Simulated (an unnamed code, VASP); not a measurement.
## SnO3: VASP beside the unnamed code

File POSCAR:

```
SnO3
1.0
    3.4401125161      0.0010705505     -0.0054596604
    0.1951043583      4.0879901670      0.1352264876
    0.1332510228      1.4680419225      8.0808917768
Sn O
2 6
Direct
    0.2517763036      0.3101930953      0.3586822134
    0.7482236964      0.6898069047      0.6413177866
    0.8386270990      0.5484067100      0.1969798568
    0.6672068037      0.2109926536      0.1960736572
    0.7495655306      0.2344434949      0.5362274007
    0.1613729010      0.4515932900      0.8030201432
    0.3327931963      0.7890073464      0.8039263428
    0.2504344694      0.7655565051      0.4637725993
```

INCAR.step1

```
PREC     = Accurate       # precision mode
ENCUT    = 520            # plane-wave cutoff, eV
ISMEAR   = 0              # smearing method
SIGMA    = 0.02           # smearing width, eV
LREAL    = F              # projectors in reciprocal space
LASPH    = T              # aspherical terms in the spheres
NELM     = 60             # most SCF steps
NBANDS   = 42             # bands
GGA      = PE             # functional
ALGO     = Normal         # electronic algorithm
EDIFF    = 1E-4           # SCF threshold, eV
LWAVE    = T              # write WAVECAR
LCHARG   = F              # write CHGCAR
```

File INCAR.step2:

```
PREC     = Accurate       # precision mode
ENCUT    = 520            # plane-wave cutoff, eV
EDIFF    = 1E-6           # SCF threshold, eV
ISMEAR   = 0              # smearing method
SIGMA    = 0.02           # smearing width, eV
LREAL    = F              # projectors in reciprocal space
LASPH    = T              # aspherical terms in the spheres
NELM     = 60             # most SCF steps
ALGO     = Normal         # electronic algorithm
ISIF     = 2              # what is computed and relaxed
LWAVE    = F              # write WAVECAR
LCHARG   = F              # write CHGCAR
METAGGA  = R2SCAN         # meta-GGA
LMIXTAU  = T            
NBANDS   = 42             # bands
ISTART   = 1
```

File KPOINTS:

```
regular mesh
0
Gamma
  8 8 4
```

Input for the unnamed code:

```yaml
crystal:
  lattice:
    - [3.4401125161, 0.0010705505, -0.0054596604]
    - [0.1951043583, 4.087990167, 0.1352264876]
    - [0.1332510228, 1.4680419225, 8.0808917768]
  atoms:
    - { symbol: Sn, position: [0.2517763036, 0.3101930953, 0.3586822134] }
    - { symbol: Sn, position: [0.7482236964, 0.6898069047, 0.6413177866] }
    - { symbol: O, position: [0.838627099, 0.54840671, 0.1969798568] }
    - { symbol: O, position: [0.6672068037, 0.2109926536, 0.1960736572] }
    - { symbol: O, position: [0.7495655306, 0.2344434949, 0.5362274007] }
    - { symbol: O, position: [0.161372901, 0.45159329, 0.8030201432] }
    - { symbol: O, position: [0.3327931963, 0.7890073464, 0.8039263428] }
    - { symbol: O, position: [0.2504344694, 0.7655565051, 0.4637725993] }
basis:
  ecutwfc: 500
kpoints:
  mp_grid: { grid: [8, 8, 4] }
  band_path:
    path:
      - [[0.0, 0.0, 0.0], [-0.5, 0.0, 0.0]]
      - [[0.0, 0.0, -0.5], [0.0, 0.0, 0.0], [0.0, -0.5, 0.0]]
      - [[-0.5, -0.5, -0.5], [0.0, 0.0, 0.0], [0.0, -0.5, -0.5]]
      - [[-0.5, -0.5, 0.0], [0.0, 0.0, 0.0], [-0.5, 0.0, -0.5]]
    npoints: 14
hamiltonian:
  xc: r2scan
scf:
  occupations: { method: gaussian, width: 0.02 }
  n_extra_bands: 20
output:
  forces: true
  stress: true
  eigenvalues: true
  populations: true
  dos: { projected: true, de: 0.02, nscf_kmesh: { grid: [12, 12, 6] } }
  bader: true
  write_density: true
  write_potential: true
  elf: true
  volumetric_format: npy
```

Alike in both runs: task single point; functional r2SCAN; k mesh 8 × 8 × 4; occupations gaussian, width 0.02 eV; no spin polarisation.

|  | VASP | unnamed code |
| --- | --- | --- |
| version | VASP 6.6.1 | unnamed code |
| potentials or method | VASP PAW PBE potentials, release 64 (Sn_d, O) | scalar-relativistic, plane waves, PAW |
| plane-wave cutoff (eV) | 520 | 500 |
| valence electrons in the cell | 64 | 64 |

|  | VASP | unnamed code | unnamed code less VASP |
| --- | --- | --- | --- |
| gap on the k mesh at the Fermi level (eV) | 1.04 | 1.07 | +0.034 |
| least direct gap on the mesh (eV) | 1.04 | 1.07 | +0.034 |
| pressure (GPa) | -5.0 | -6.0 | -1.03 |
| traceless stress, the component that is largest in VASP (GPa) | 0.71 | 0.52 | -0.193 |
| rms of the force components (eV/Å) | 0.145 | 0.202 | +0.0577 |

VASP's potentials were made for PBE, not for r2SCAN. Atom by atom the forces differ by 0.106 eV/Å (rms over components).

Run times:

|  | VASP | unnamed code |
| --- | --- | --- |
| wall time | not given | 200 s |
| run on | 1 core | 1 thread |
| processor | virtual AMD Turin | Intel Xeon 6975P-C (Granite Rapids) |
| launch command | `mpirun -np 1 vasp_std > vasp.out` | `dft run input.yaml --threads 1 --pin off --max-ram 2560MiB --backend cpu --events-out ev --progress --plain --runs-dir out` |

Each run was timed once on a host shared with other jobs, which can slow it. A run may also have computed things that aren't shown. The unnamed code was a development build. These times show the scale of the cost.
